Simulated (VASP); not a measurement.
Crystal: RbBr.

```
Rb Br
1.0
     4.12793    0.00000    0.00000
     0.00000    4.12793    0.00000
     0.00000    0.00000    4.12793
Rb Br
1 1
Cartesian
  0.0000 0.0000 0.0000
  2.0640 2.0640 2.0640
```

Base run:

| Item | Value |
| --- | --- |
| Program | VASP 6.6.1 |
| Functional | r2SCAN0 |
| Potentials or basis | VASP PAW PBE potentials, release 64 (Rb_sv, Br) |
| Cutoff | 520 eV |
| k mesh | 4 × 4 × 4 |
| Occupations | gaussian, width 0.01 eV |
| Spin | no spin polarisation |

Its results: band gap on the k mesh 6.40 eV (least direct gap 6.57 eV); pressure -0.2 GPa.

Q: The run is repeated on the same cell with these changes: functional from r2SCAN0 to HSE06; further incar settings from ALGO = Normal; EDIFF = 1e-07; NBANDS = 15 to ALGO = Normal; EDIFF = 1e-06; NBANDS = 15. What comes out?

A: Band gap on the k mesh 5.26 eV (least direct gap 5.42 eV); pressure 0.4 GPa.

Caveats: the structure was generated, so it needn't be the stable form of RbBr; the PAW data sets were made with another functional, which shifts forces and pressure a little.

A k mesh can miss the band edges.

Wall times with 2 atoms in the input: HSE06 single point, 2.6 min; r2SCAN0 single point, 3.4 min. They ran on one MPI rank of Intel Xeon 6975P-C (Granite Rapids). Launch command: `mpirun -np 1 vasp_std > vasp.out`. Each time covers all that its run computed. The hosts were shared with other jobs.
